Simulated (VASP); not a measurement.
# W (Im-3m) in VASP: further runs

W is run at these levels: PBE; tasks: single point.

Everything below comes from runs of VASP 6.6.1. Logs are shortened: lines on timing, memory, paths and dates and some standing lists are left out, and cuts for length are marked.

## Step 1: The cell of the first run

Symmetry: Im-3m, No. 229, cubic system. Conventional cell: a = 3.165 Å, b = 3.165 Å, c = 3.165 Å, α = 90.00°, β = 90.00°, γ = 90.00°. Within 3.6 Å of W (site symmetry m-3m) lie 14 W at 2.74 to 3.16 Å.

## Step 2: Single point, PBE

File INCAR:

```
SYSTEM = W
PREC     = Accurate       ! precision mode
ENCUT    = 500            ! plane-wave cutoff, eV
EDIFF    = 1E-6           ! SCF threshold, eV
ISMEAR   = 0              ! smearing method
SIGMA    = 0.1            ! smearing width, eV
LREAL    = .False.        ! projectors in reciprocal space
LASPH    = .True.         ! aspherical terms in the spheres
NELM     = 120            ! most SCF steps
ALGO     = Normal         ! electronic algorithm
ISIF     = 2              ! what is computed and relaxed
LWAVE    = .False.        ! write WAVECAR
LCHARG   = .False.        ! write CHGCAR
GGA      = PE             ! functional
NBANDS   = 13             ! bands
GGA_COMPAT= .False.
```

File KPOINTS:

```
Automatic mesh
0
Gamma
  14 14 14
  0 0 0
```

File POSCAR:

```
W
1.0
   -1.5823450000      1.5823450000      1.5823450000
    1.5823450000     -1.5823450000      1.5823450000
    1.5823450000      1.5823450000     -1.5823450000
W
1
Direct
    0.0000000000      0.0000000000      0.0000000000
```

Potentials or basis: VASP PAW PBE potentials, release 64 (W_sv).

On the command line:

```sh
$ cat potpaw_PBE.64/W_sv/POTCAR > POTCAR
$ mpirun -np 1 vasp_std > vasp.out
```

OUTCAR:

```text
SYSTEM = W
   PREC = Accurate
   ENCUT = 500
   EDIFF = 1E-6
   ISMEAR = 0
   LREAL = .False.
   LASPH = .True.
   NELM = 120
   ISIF = 2
   GGA = PE

 ion  position               nearest neighbor table
   1  0.000  0.000  0.000-

  LATTYP: Found a body centered cubic cell.
 ALAT       =     3.1646900000

  Lattice vectors:

 A1 = (  -1.5823450000,   1.5823450000,   1.5823450000)
 A2 = (   1.5823450000,  -1.5823450000,   1.5823450000)
 A3 = (   1.5823450000,   1.5823450000,  -1.5823450000)

Analysis of symmetry for initial positions (statically):
=====================================================================
 Subroutine PRICEL returns:
 Original cell was already a primitive cell.

 Routine SETGRP: Setting up the symmetry group for a
 body centered cubic supercell.

 Subroutine GETGRP returns: Found 48 space group operations
 (whereof 48 operations were pure point group operations)
 out of a pool of 48 trial point group operations.

The static configuration has the point symmetry O_h .

Analysis of symmetry for dynamics (positions and initial velocities):
=====================================================================
 Subroutine PRICEL returns:
 Original cell was already a primitive cell.

 Routine SETGRP: Setting up the symmetry group for a
 body centered cubic supercell.

 Subroutine GETGRP returns: Found 48 space group operations
 (whereof 48 operations were pure point group operations)
 out of a pool of 48 trial point group operations.

The dynamic configuration has the point symmetry O_h .

 Subroutine INISYM returns: Found 48 space group operations
 (whereof 48 operations are pure point group operations),
 and found     1 'primitive' translations

----------------------------------------------------------------------------------------

                                     Primitive cell

  volume of cell :      15.8476

  direct lattice vectors                    reciprocal lattice vectors
    -1.582345000  1.582345000  1.582345000     0.000000000  0.315986716  0.315986716
     1.582345000 -1.582345000  1.582345000     0.315986716  0.000000000  0.315986716
     1.582345000  1.582345000 -1.582345000     0.315986716  0.315986716  0.000000000

  length of vectors
     2.740701935  2.740701935  2.740701935     0.446872699  0.446872699  0.446872699

  position of ions in fractional coordinates (direct lattice)
     0.000000000  0.000000000  0.000000000

  ion indices of the primitive-cell ions
   primitive index   ion index
                 1           1

----------------------------------------------------------------------------------------

 KPOINTS: Automatic mesh

Automatic generation of k-mesh.
 Grid dimensions read from file:
 generate k-points for:   14   14   14

 Generating k-lattice:

  Cartesian coordinates                     Fractional coordinates (reciprocal lattice)
     0.000000000  0.022570480  0.022570480     0.071428571  0.000000000  0.000000000
     0.022570480  0.000000000  0.022570480     0.000000000  0.071428571  0.000000000
     0.022570480  0.022570480  0.000000000     0.000000000  0.000000000  0.071428571

  Length of vectors
     0.031919479  0.031919479  0.031919479

  Shift w.r.t. Gamma in fractional coordinates (k-lattice)
     0.000000000  0.000000000  0.000000000

 Subroutine IBZKPT returns following result:
 ===========================================

 Found    104 irreducible k-points:

 Following reciprocal coordinates:
            Coordinates               Weight
  0.000000  0.000000  0.000000      1.000000
  0.071429  0.000000  0.000000     12.000000
  0.142857  0.000000  0.000000     12.000000
  0.214286  0.000000  0.000000     12.000000
  0.285714  0.000000  0.000000     12.000000
  0.357143  0.000000  0.000000     12.000000
[... 16 lines left out ...]
  0.285714  0.285714  0.000000     24.000000
  0.357143  0.285714  0.000000     24.000000
 [... further k-points ...]
   k-points           NKPTS =    104   k-points in BZ     NKDIM =    104   number of bands    NBANDS=     13
   number of dos      NEDOS =    301   number of ions     NIONS =      1
   total plane-waves  NPLWV =   8000
   dimension x,y,z NGX =    20 NGY =   20 NGZ =   20
   dimension x,y,z NGXF=    40 NGYF=   40 NGZF=   40
   ions per type =               1
   NGX,Y,Z   is equivalent  to a cutoff of  12.13, 12.13, 12.13 a.u.
   NGXF,Y,Z  is equivalent  to a cutoff of  24.26, 24.26, 24.26 a.u.
 SYSTEM =  W
   PREC   = accura    normal or accurate (medium, high low for compatibility)
   ISTART =      0    job   : 0-new  1-cont  2-samecut
   ICHARG =      2    charge: 1-file 2-atom 10-const
   ISPIN  =      1    spin polarized calculation?
   LNONCOLLINEAR =      F non collinear calculations
   LSORBIT =      F    spin-orbit coupling
   LASPH  =      T    aspherical Exc in radial PAW
   ENCUT  =  500.0 eV  36.75 Ry    6.06 a.u.   5.00  5.00  5.00*2*pi/ulx,y,z
   NELM   =    120;   NELMIN=  2; NELMDL= -5     # of ELM steps
   EDIFF  = 0.1E-05   stopping-criterion for ELM
   LREAL  =      F    real-space projection
   EDIFFG = 0.1E-04   stopping-criterion for IOM
   NSW    =      0    number of steps for IOM
   IBRION =     -1    ionic relax: 0-MD 1-quasi-New 2-CG
   NFREE  =      0    steps in history (QN), initial steepest desc. (CG)
   ISIF   =      2    stress and relaxation
   ISYM   =      2    0-nonsym 1-usesym 2-fastsym
   POTIM  = 0.5000    time-step for ionic-motion
   TEBEG  =    0.0;   TEEND  =   0.0 temperature during run
   PSTRESS=    0.0 pullay stress
   NELECT =      14.0000    total number of electrons
   NUPDOWN=      -1.0000    fix difference up-down
   EMIN   =  10.00;   EMAX   =-10.00  energy-range for DOS
   EFERMI =   0.00;   METHOD = LEGACY
   ISMEAR =     0;   SIGMA  =   0.10  broadening in eV -4-tet -1-fermi 0-gaus
   EFERMI_NEDOS =   21; number of points for ismear=-14 and -15
   IALGO  =     38    algorithm
   IMIX   =      4    mixing-type and parameters
     AMIX     =   0.40;   BMIX     =  1.00
     AMIX_MAG =   1.60;   BMIX_MAG =  1.00
  volume/ion in A,a.u.               =      15.85       106.94
  Fermi-wavevector in a.u.,A,eV,Ry     =   1.570832  2.968442 33.572544  2.467512
  Thomas-Fermi vector in A             =   2.672506
   LORBIT       =      0    0 simple, 1 ext, 2 COOP (PROOUT), +10 PAW based schemes
   GGA     = PE    functional components
   LHFCALC =     F    Hartree Fock is set to
   AEXX    =    0.0000 exact exchange contribution
   IVDW    =     0    specifies the selected vdW correction
   LEPSILON=     F    determine dielectric tensor
   LRPA    =     F    only Hartree local field effects (RPA)
 non-spin polarized calculation
 Gauss-broadening in eV      SIGMA  =   0.10
  energy-cutoff  :      500.00
  volume of cell :       15.85
 maximum number of plane-waves:       418
   NGX =  9   NGY =  9   NGZ =  9

 number of electron      14.0000004 magnetization

 Free energy of the ion-electron system (eV)
  ---------------------------------------------------
  ext. energy  EPLUGINS =         0.00000000
  ---------------------------------------------------
  free energy    TOTEN  =       -12.94183931 eV

  energy without entropy =      -12.93768613  energy(sigma->0) =      -12.93976272

 E-fermi :  11.5432     XC(G=0): -13.6446

 val. band max:       11.5401267906   @ k =  -0.4286   0.5000   0.2857
 cond. band min:      11.5739497636   @ k =   0.5000   0.5000   0.2857
 fundamental gap:      0.0338229730
 Fermi energy:        11.5431642729

 k-point     1 :       0.0000    0.0000    0.0000
  band No.  band energies     occupation
      1     -62.7504      2.00000
      2     -26.3105      2.00000
      3     -26.3105      2.00000
      4     -26.3105      2.00000
      5       1.8092      2.00000
      6      10.2109      2.00000
      7      10.2109      2.00000
      8      10.2109      2.00000
      9      13.7039      0.00000
     10      13.7039      0.00000
     11      25.9666      0.00000
     12      25.9666      0.00000
     13      25.9666      0.00000

 k-point     2 :       0.0714    0.0000    0.0000
  band No.  band energies     occupation
      1     -62.7438      2.00000
      2     -26.3795      2.00000
      3     -26.3321      2.00000
      4     -26.3109      2.00000
      5       2.0556      2.00000
      6      10.0614      2.00000
      7      10.1747      2.00000
      8      10.4492      2.00000
      9      13.4709      0.00000
     10      13.7056      0.00000
     11      26.1749      0.00000
     12      26.3859      0.00000
     13      26.5650      0.00000

 k-point     3 :       0.1429    0.0000    0.0000
  band No.  band energies     occupation
      1     -62.7254      2.00000
      2     -26.5695      2.00000
      3     -26.3919      2.00000
      4     -26.3118      2.00000
      5       2.7480      2.00000
      6       9.6686      2.00000
      7      10.0023      2.00000
      8      11.1513      2.00000
      9      13.0796      0.00000
     10      13.7298      0.00000
     11      26.6142      0.00000
     12      27.5832      0.00000
     13      27.9102      0.00000
[... 305 lines left out ...]
 k-point    23 :       0.2857    0.2857    0.0000
  band No.  band energies     occupation
      1     -62.6043      2.00000
      2     -27.3495      2.00000
      3     -27.0085      2.00000
      4     -26.4654      2.00000
      5       6.8925      2.00000
      6       8.2773      2.00000
      7       9.2692      2.00000
      8      13.6796      0.00000
      9      14.5291      0.00000
     10      20.2193      0.00000
     11      20.7742      0.00000
     12      24.7783      0.00000
     13      28.0965      0.00000

 k-point    24 :       0.3571    0.2857    0.0000
  band No.  band energies     occupation
      1     -62.6002      2.00000
      2     -27.3006      2.00000
      3     -27.1043      2.00000
      4     -26.4723      2.00000
      5       6.9929      2.00000
      6       8.4412      2.00000
      7       9.1495      2.00000
      8      13.9325      0.00000
      9      14.5310      0.00000
     10      19.7964      0.00000
     11      21.6630      0.00000
     12      23.7138      0.00000
     13      28.5823      0.00000

 [... further k-points ...]

------------------------ aborting loop because EDIFF is reached ----------------------------------------

  FORCE on cell =-STRESS in cart. coord.  units (eV):
  Direction    XX          YY          ZZ          XY          YZ          ZX
  --------------------------------------------------------------------------------------
  -------------------------------------------------------------------------------------
  Total        0.6566859      0.6566859      0.6566859      0.0000000      0.0000000     -0.0000000
  in kB       66.3903168     66.3903168     66.3903168      0.0000000      0.0000000     -0.0000000
  external PRESSURE =      66.3903168 kB  Pullay stress =       0.0000000 kB

 VOLUME and BASIS-vectors are now :
 -----------------------------------------------------------------------------
  energy-cutoff  :      500.00
  volume of cell :       15.85
      direct lattice vectors                 reciprocal lattice vectors
    -1.582345000  1.582345000  1.582345000     0.000000000  0.315986716  0.315986716
     1.582345000 -1.582345000  1.582345000     0.315986716  0.000000000  0.315986716
     1.582345000  1.582345000 -1.582345000     0.315986716  0.315986716  0.000000000

 POSITION                                       TOTAL-FORCE (eV/Angst)
 -----------------------------------------------------------------------------------
      0.00000      0.00000      0.00000        -0.000000      0.000000     -0.000000
 -----------------------------------------------------------------------------------
    total drift:                                0.000000     -0.000000      0.000000

  FREE ENERGIE OF THE ION-ELECTRON SYSTEM (eV)
  ---------------------------------------------------
  free  energy   TOTEN  =       -12.9418393090 eV

  energy  without entropy=      -12.9376861344  energy(sigma->0) =      -12.93976272
```

Run time: 11 s. Hardware: 1 thread of Intel Xeon 8481C, shared host; peak memory 0.14 GiB.

Results:

```yaml
Free_energy: -12.9418 eV
Pressure: 6.6 GPa
Band_gap_on_the_k_mesh: zero (bands 7 and 8 overlap by 6.40 eV)
```

Caveat: the cell stands under pressure; spin-orbit coupling is left out, which moves the levels of the heavy elements.

## Step 3: Single point, PBE

File INCAR:

```
PREC = Accurate
ENCUT = 500
EDIFF = 1E-6
ISMEAR = 0
SIGMA = 0.1
LREAL = F
LASPH = T
NELM = 120
ALGO = Normal
ISIF = 2
LWAVE = F
LCHARG = F
GGA = PE
NBANDS = 13
GGA_COMPAT = F
```

File KPOINTS:

```
Automatic mesh
0
Gamma
  24 24 24
```

POSCAR is that of step 2.

Potentials or basis: VASP PAW PBE potentials, release 64 (W_sv).

On the command line:

```sh
$ cat potpaw_PBE.64/W_sv/POTCAR > POTCAR
$ mpirun -np 1 vasp_std > vasp.out
```

OUTCAR:

```text
PREC = Accurate
   ENCUT = 500
   EDIFF = 1E-6
   ISMEAR = 0
   LREAL = F
   LASPH = T
   NELM = 120
   ISIF = 2
   GGA = PE

 ion  position               nearest neighbor table
   1  0.000  0.000  0.000-

  LATTYP: Found a body centered cubic cell.
 ALAT       =     3.1646900000

  Lattice vectors:

 A1 = (  -1.5823450000,   1.5823450000,   1.5823450000)
 A2 = (   1.5823450000,  -1.5823450000,   1.5823450000)
[... 561 lines left out ...]
     11      22.4974      0.00000
     12      23.1039      0.00000
     13      28.3030      0.00000

 [... further k-points ...]

------------------------ aborting loop because EDIFF is reached ----------------------------------------

  FORCE on cell =-STRESS in cart. coord.  units (eV):
  Direction    XX          YY          ZZ          XY          YZ          ZX
  --------------------------------------------------------------------------------------
  -------------------------------------------------------------------------------------
  Total        0.6160512      0.6160512      0.6160512      0.0000000      0.0000000      0.0000000
  in kB       62.2821878     62.2821878     62.2821878      0.0000000      0.0000000      0.0000000
  external PRESSURE =      62.2821878 kB  Pullay stress =       0.0000000 kB

 VOLUME and BASIS-vectors are now :
 -----------------------------------------------------------------------------
  energy-cutoff  :      500.00
  volume of cell :       15.85
      direct lattice vectors                 reciprocal lattice vectors
    -1.582345000  1.582345000  1.582345000     0.000000000  0.315986716  0.315986716
     1.582345000 -1.582345000  1.582345000     0.315986716  0.000000000  0.315986716
     1.582345000  1.582345000 -1.582345000     0.315986716  0.315986716  0.000000000

 POSITION                                       TOTAL-FORCE (eV/Angst)
 -----------------------------------------------------------------------------------
      0.00000      0.00000      0.00000         0.000000      0.000000      0.000000
 -----------------------------------------------------------------------------------
    total drift:                                0.000000     -0.000000      0.000000

  FREE ENERGIE OF THE ION-ELECTRON SYSTEM (eV)
  ---------------------------------------------------
  free  energy   TOTEN  =       -12.9508943767 eV

  energy  without entropy=      -12.9489604398  energy(sigma->0) =      -12.94992741
```

OSZICAR:

```text
N       E                     dE             d eps       ncg     rms          rms(c)
DAV:   1     0.823640990457E+02    0.82364E+02   -0.72892E+03 10827   0.119E+03
DAV:   2    -0.119947788970E+02   -0.94359E+02   -0.90579E+02 12053   0.310E+02
DAV:   3    -0.135623485836E+02   -0.15676E+01   -0.15619E+01 11728   0.390E+01
DAV:   4    -0.135684984157E+02   -0.61498E-02   -0.61497E-02 11923   0.270E+00
DAV:   5    -0.135685496348E+02   -0.51219E-04   -0.51218E-04 11883   0.231E-01    0.209E+01
DAV:   6    -0.130827539888E+02    0.48580E+00   -0.40427E-01 11213   0.855E+00    0.841E+00
DAV:   7    -0.129549922432E+02    0.12776E+00   -0.21293E-01 11913   0.589E+00    0.630E-01
DAV:   8    -0.129508872135E+02    0.41050E-02   -0.42096E-03 10928   0.837E-01    0.693E-02
DAV:   9    -0.129508994568E+02   -0.12243E-04   -0.66765E-05 12423   0.100E-01    0.496E-02
DAV:  10    -0.129508938312E+02    0.56256E-05   -0.12420E-05 11593   0.496E-02    0.668E-03
DAV:  11    -0.129508943767E+02   -0.54554E-06   -0.21276E-07  7499   0.548E-03
   1 F= -.12950894E+02 E0= -.12949927E+02  d E =-.193394E-02
```

stdout:

```text
POSCAR found type information on POSCAR W
 POSCAR found :  1 types and       1 ions
 scaLAPACK will be used
 LDA part: xc-table for (Slater+PW92), standard interpolation
 POSCAR, INCAR and KPOINTS ok, starting setup
 FFT: planning ... GRIDC
 FFT: planning ... GRID_SOFT
 FFT: planning ... GRID
 WAVECAR not read
 entering main loop
```

Wall time 71 s (1 thread of Intel Xeon 8481C, shared host); peak memory 0.18 GiB.

Results:

```yaml
Free_energy: -12.9509 eV
Pressure: 6.2 GPa
Band_gap_on_the_k_mesh: zero (bands 7 and 8 overlap by 6.40 eV)
```

Caveat: the cell stands under pressure; spin-orbit coupling is left out, which moves the levels of the heavy elements.

The gap in the log of VASP goes by the Fermi energy; the results here count the filled bands.